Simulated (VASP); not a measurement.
# TiSi in VASP: further runs

Runs on TiSi. Level: LDA. Tasks: single point.

Everything below comes from runs of VASP 6.6.1. Logs are shortened: lines on timing, memory, paths and dates and some standing lists are left out, and cuts for length are marked.

## Step 1: The cell of the first run

The typed cell holds 2 atoms: a = 3.799 Å, b = 2.800 Å, c = 2.800 Å, α = 80.36°, β = 90.00°, γ = 90.00°.

## Step 2: Single point, LDA

INCAR

```
ALGO = Normal
EDIFF = 1E-6
ENCUT = 500
GGA = CA
GGA_COMPAT = False
ISIF = 2
ISMEAR = -1
LASPH = True
LCHARG = False
LREAL = False
LWAVE = False
NBANDS = 15
NELM = 120
PREC = Accurate
SIGMA = 0.1
```

KPOINTS

```
k-points
0
Gamma
  4 5 5
```

POSCAR

```
TiSi
1.0
    3.7989490000      0.0000000000      0.0000000000
    0.0000000000      1.8066970000      2.1394810000
    0.0000000000     -1.8066970000      2.1394810000
Ti Si
1 1
Direct
    0.0049411253      0.0182210767      0.0306204392
    0.5047627350      0.5420027668      0.5544851464
```

Potentials or basis: VASP PAW LDA potentials, release 64 (Ti_sv, Si).

Launch:

```bash
> cat potpaw_LDA.64/Ti_sv/POTCAR potpaw_LDA.64/Si/POTCAR > POTCAR
> mpirun -np 1 vasp_std > vasp.out
```

OUTCAR:

```text
EDIFF = 1E-6
   ENCUT = 500
   GGA = CA
   ISIF = 2
   ISMEAR = -1
   LASPH = True
   LREAL = False
   NELM = 120
   PREC = Accurate

 ion  position               nearest neighbor table
   1  0.005  0.018  0.031-   2 2.62   2 2.62   2 2.62   2 2.62   2 2.79   2 2.79   2 2.94   2 2.94

   2  0.505  0.542  0.554-   1 2.62   1 2.62   1 2.62   1 2.62   1 2.79   1 2.79   1 2.94   1 2.94

  LATTYP: Found a base centered orthorhombic cell.
 ALAT       =     3.6133940000
 B/A-ratio  =     1.1841946934
 C/A-ratio  =     1.0513519976

  Lattice vectors:

 A1 = (   0.0000000000,   1.8066970000,  -2.1394810000)
 A2 = (   0.0000000000,   1.8066970000,   2.1394810000)
 A3 = (   3.7989490000,   0.0000000000,   0.0000000000)

Analysis of symmetry for initial positions (statically):
=====================================================================
 Subroutine PRICEL returns:
 Original cell was already a primitive cell.

 Routine SETGRP: Setting up the symmetry group for a
 base centered orthorhombic supercell.

 Subroutine GETGRP returns: Found  1 space group operations
 (whereof  1 operations were pure point group operations)
 out of a pool of  8 trial point group operations.

The static configuration has the point symmetry C_1 .

Analysis of symmetry for dynamics (positions and initial velocities):
=====================================================================
 Subroutine PRICEL returns:
 Original cell was already a primitive cell.

 Routine SETGRP: Setting up the symmetry group for a
 base centered orthorhombic supercell.

 Subroutine GETGRP returns: Found  1 space group operations
 (whereof  1 operations were pure point group operations)
 out of a pool of  8 trial point group operations.

The dynamic configuration has the point symmetry C_1 .

 Subroutine INISYM returns: Found  1 space group operations
 (whereof  1 operations are pure point group operations),
 and found     1 'primitive' translations

----------------------------------------------------------------------------------------

                                     Primitive cell

  volume of cell :      29.3689

  direct lattice vectors                    reciprocal lattice vectors
     3.798949000  0.000000000  0.000000000     0.263230699  0.000000000  0.000000000
     0.000000000  1.806697000  2.139481000     0.000000000  0.276748121  0.233701538
     0.000000000 -1.806697000  2.139481000     0.000000000 -0.276748121  0.233701538

  length of vectors
     3.798949000  2.800273736  2.800273736     0.263230699  0.362223593  0.362223593

  position of ions in fractional coordinates (direct lattice)
     0.004941125  0.018221077  0.030620439
     0.504762735  0.542002767  0.554485146

  ion indices of the primitive-cell ions
   primitive index   ion index
                 1           1
                 2           2

----------------------------------------------------------------------------------------

 KPOINTS: k-points

Automatic generation of k-mesh.
 Grid dimensions read from file:
 generate k-points for:    4    5    5

 Generating k-lattice:

  Cartesian coordinates                     Fractional coordinates (reciprocal lattice)
     0.065807675  0.000000000  0.000000000     0.250000000  0.000000000  0.000000000
     0.000000000  0.055349624  0.046740308     0.000000000  0.200000000  0.000000000
     0.000000000 -0.055349624  0.046740308     0.000000000  0.000000000  0.200000000

  Length of vectors
     0.065807675  0.072444719  0.072444719

  Shift w.r.t. Gamma in fractional coordinates (k-lattice)
     0.000000000  0.000000000  0.000000000

 Subroutine IBZKPT returns following result:
 ===========================================

 Found     51 irreducible k-points:

 Following reciprocal coordinates:
            Coordinates               Weight
  0.000000  0.000000  0.000000      1.000000
  0.250000  0.000000  0.000000      2.000000
  0.500000  0.000000  0.000000      1.000000
  0.000000  0.200000  0.000000      2.000000
  0.000000 -0.000000 -0.200000      2.000000
  0.250000  0.200000  0.000000      2.000000
[... 16 lines left out ...]
  0.500000  0.200000  0.200000      2.000000
  0.000000  0.400000  0.200000      2.000000
 [... further k-points ...]
   k-points           NKPTS =     51   k-points in BZ     NKDIM =     51   number of bands    NBANDS=     15
   number of dos      NEDOS =    301   number of ions     NIONS =      2
   total plane-waves  NPLWV =  11200
   dimension x,y,z NGX =    28 NGY =   20 NGZ =   20
   dimension x,y,z NGXF=    56 NGYF=   40 NGZF=   40
   ions per type =               1   1
   NGX,Y,Z   is equivalent  to a cutoff of  12.25, 11.87, 11.87 a.u.
   NGXF,Y,Z  is equivalent  to a cutoff of  24.51, 23.75, 23.75 a.u.
 SYSTEM =  unknown system
   PREC   = accura    normal or accurate (medium, high low for compatibility)
   ISTART =      0    job   : 0-new  1-cont  2-samecut
   ICHARG =      2    charge: 1-file 2-atom 10-const
   ISPIN  =      1    spin polarized calculation?
   LNONCOLLINEAR =      F non collinear calculations
   LSORBIT =      F    spin-orbit coupling
   LASPH  =      T    aspherical Exc in radial PAW
   ENCUT  =  500.0 eV  36.75 Ry    6.06 a.u.   6.93  5.11  5.11*2*pi/ulx,y,z
   NELM   =    120;   NELMIN=  2; NELMDL= -5     # of ELM steps
   EDIFF  = 0.1E-05   stopping-criterion for ELM
   LREAL  =      F    real-space projection
   EDIFFG = 0.1E-04   stopping-criterion for IOM
   NSW    =      0    number of steps for IOM
   IBRION =     -1    ionic relax: 0-MD 1-quasi-New 2-CG
   NFREE  =      0    steps in history (QN), initial steepest desc. (CG)
   ISIF   =      2    stress and relaxation
   ISYM   =      2    0-nonsym 1-usesym 2-fastsym
   POTIM  = 0.5000    time-step for ionic-motion
   TEBEG  =    0.0;   TEEND  =   0.0 temperature during run
   PSTRESS=    0.0 pullay stress
   NELECT =      16.0000    total number of electrons
   NUPDOWN=      -1.0000    fix difference up-down
   EMIN   =  10.00;   EMAX   =-10.00  energy-range for DOS
   EFERMI =   0.00;   METHOD = LEGACY
   ISMEAR =    -1;   SIGMA  =   0.10  broadening in eV -4-tet -1-fermi 0-gaus
   EFERMI_NEDOS =   21; number of points for ismear=-14 and -15
   IALGO  =     38    algorithm
   IMIX   =      4    mixing-type and parameters
     AMIX     =   0.40;   BMIX     =  1.00
     AMIX_MAG =   1.60;   BMIX_MAG =  1.00
  volume/ion in A,a.u.               =      14.68        99.10
  Fermi-wavevector in a.u.,A,eV,Ry     =   1.337065  2.526686 24.323706  1.787742
  Thomas-Fermi vector in A             =   2.465642
   LORBIT       =      0    0 simple, 1 ext, 2 COOP (PROOUT), +10 PAW based schemes
   GGA     = CA    functional components
   LHFCALC =     F    Hartree Fock is set to
   AEXX    =    0.0000 exact exchange contribution
   IVDW    =     0    specifies the selected vdW correction
   LEPSILON=     F    determine dielectric tensor
   LRPA    =     F    only Hartree local field effects (RPA)
 non-spin polarized calculation
  energy-cutoff  :      500.00
  volume of cell :       29.37
 maximum number of plane-waves:       760
   NGX = 13   NGY = 11   NGZ = 11

 number of electron      16.0000000 magnetization

 Free energy of the ion-electron system (eV)
  ---------------------------------------------------
  ext. energy  EPLUGINS =         0.00000000
  ---------------------------------------------------
  free energy    TOTEN  =       -15.68430639 eV

  energy without entropy =      -15.62672655  energy(sigma->0) =      -15.65551647

 E-fermi :   9.7775     XC(G=0): -11.9089

 val. band max:        9.7464063213   @ k =   0.2500   0.4000   0.2000
 cond. band min:       9.7826154993   @ k =   0.0000   0.4000   0.4000
 fundamental gap:      0.0362091779
 Fermi energy:         9.7775205571

 k-point     1 :       0.0000    0.0000    0.0000
  band No.  band energies     occupation
      1     -46.1355      2.00000
      2     -22.9130      2.00000
      3     -22.5181      2.00000
      4     -22.4212      2.00000
      5      -1.6750      2.00000
      6       7.5320      2.00000
      7       8.3696      2.00000
      8       8.7987      1.99989
      9      11.4982      0.00000
     10      12.1696      0.00000
     11      12.6185      0.00000
     12      15.0332      0.00000
     13      15.8460      0.00000
     14      16.3101      0.00000
     15      18.4771      0.00000

 k-point     2 :       0.2500    0.0000    0.0000
  band No.  band energies     occupation
      1     -46.1345      2.00000
      2     -22.9354      2.00000
      3     -22.5171      2.00000
      4     -22.4204      2.00000
      5      -1.1180      2.00000
      6       5.1878      2.00000
      7       8.9393      1.99954
      8       9.8064      0.85679
      9      10.8765      0.00003
     10      11.8264      0.00000
     11      12.6618      0.00000
     12      16.4539      0.00000
     13      16.7459      0.00000
     14      17.6994      0.00000
     15      17.9553      0.00000

 k-point     3 :       0.5000    0.0000    0.0000
  band No.  band energies     occupation
      1     -46.1336      2.00000
      2     -22.9576      2.00000
      3     -22.5161      2.00000
      4     -22.4196      2.00000
      5      -0.3098      2.00000
      6       3.5259      2.00000
      7       9.0920      1.99789
      8      10.4427      0.00258
      9      10.4625      0.00212
     10      11.5536      0.00000
     11      12.7078      0.00000
     12      16.9425      0.00000
     13      17.7673      0.00000
     14      18.3314      0.00000
     15      19.0443      0.00000

 k-point     4 :       0.0000    0.2000    0.0000
  band No.  band energies     occupation
      1     -46.1112      2.00000
      2     -22.8884      2.00000
      3     -22.6717      2.00000
      4     -22.4503      2.00000
      5      -0.8874      2.00000
      6       7.8563      2.00000
      7       7.9446      2.00000
      8       8.5035      1.99999
      9      11.9658      0.00000
     10      12.0292      0.00000
     11      12.4868      0.00000
     12      12.5870      0.00000
     13      16.0458      0.00000
     14      16.4324      0.00000
     15      20.2362      0.00000
[... 307 lines left out ...]
 k-point    22 :       0.2500   -0.2000   -0.2000
  band No.  band energies     occupation
      1     -46.0881      2.00000
      2     -22.8866      2.00000
      3     -22.6450      2.00000
      4     -22.6234      2.00000
      5       0.0613      2.00000
      6       6.1486      2.00000
      7       9.0056      1.99911
      8       9.6168      1.66593
      9      10.2929      0.01149
     10      10.7830      0.00009
     11      12.6681      0.00000
     12      14.2458      0.00000
     13      14.7200      0.00000
     14      18.0815      0.00000
     15      20.6921      0.00000

 k-point    23 :       0.5000    0.2000    0.2000
  band No.  band energies     occupation
      1     -46.0871      2.00000
      2     -22.9056      2.00000
      3     -22.6437      2.00000
      4     -22.6217      2.00000
      5       0.6681      2.00000
      6       4.8402      2.00000
      7       8.7175      1.99995
      8      10.1621      0.04186
      9      10.9643      0.00001
     10      11.0821      0.00000
     11      11.3764      0.00000
     12      13.9956      0.00000
     13      15.6894      0.00000
     14      20.0038      0.00000
     15      20.3542      0.00000

 k-point    24 :       0.0000    0.4000    0.2000
  band No.  band energies     occupation
      1     -46.0500      2.00000
      2     -22.9355      2.00000
      3     -22.8287      2.00000
      4     -22.6089      2.00000
      5       1.5094      2.00000
      6       6.0858      2.00000
      7       7.8032      2.00000
      8       9.7145      1.30519
      9       9.8479      0.66181
     10      10.7712      0.00010
     11      13.2077      0.00000
     12      14.6728      0.00000
     13      15.4715      0.00000
     14      16.2612      0.00000
     15      18.6104      0.00000

 [... further k-points ...]
[... 5 lines left out ...]
  --------------------------------------------------------------------------------------
  -------------------------------------------------------------------------------------
  Total       -1.7870402     -1.0656042     -1.1912112      0.0001059      0.0000628     -0.0011323
  in kB      -97.4894626    -58.1325380    -64.9848520      0.0057761      0.0034249     -0.0617684
  external PRESSURE =     -73.5356175 kB  Pullay stress =       0.0000000 kB

 VOLUME and BASIS-vectors are now :
 -----------------------------------------------------------------------------
  energy-cutoff  :      500.00
  volume of cell :       29.37
      direct lattice vectors                 reciprocal lattice vectors
     3.798949000  0.000000000  0.000000000     0.263230699  0.000000000  0.000000000
     0.000000000  1.806697000  2.139481000     0.000000000  0.276748121  0.233701538
     0.000000000 -1.806697000  2.139481000     0.000000000 -0.276748121  0.233701538

 POSITION                                       TOTAL-FORCE (eV/Angst)
 -----------------------------------------------------------------------------------
      0.01877     -0.02240      0.10450        -0.004980     -0.000856      0.058079
      1.91757     -0.02255      2.34592         0.004980      0.000856     -0.058079
 -----------------------------------------------------------------------------------
    total drift:                               -0.000274      0.000019     -0.000169

  FREE ENERGIE OF THE ION-ELECTRON SYSTEM (eV)
  ---------------------------------------------------
  free  energy   TOTEN  =       -15.6843063948 eV

  energy  without entropy=      -15.6267265541  energy(sigma->0) =      -15.65551647
```

It took 13 s on 1 thread of Intel Xeon 8259CL, shared host; peak memory 0.14 GiB.

Results:

| Property | Result |
| --- | --- |
| Free energy | -15.6843 eV |
| Pressure | -7.4 GPa |
| Largest force | 0.058 eV/Å |
| Band gap on the k mesh | zero (bands 8 and 9 overlap by 1.15 eV) |

Forces in eV/Å, atoms in the order of the input:
```
Ti  -0.005 -0.001  0.058
Si   0.005  0.001 -0.058
```

Stress tensor (GPa, compression positive):
```
-9.75  0.00 -0.01
 0.00 -5.81  0.00
-0.01  0.00 -6.50
```

Caveat: the k points lie up to 0.46 Å⁻¹ apart, too coarse for converged energies and pressures of a metal.

(Part 1 of 3 ends here.)

The gap in the log of VASP goes by the Fermi energy; the results here count the filled bands.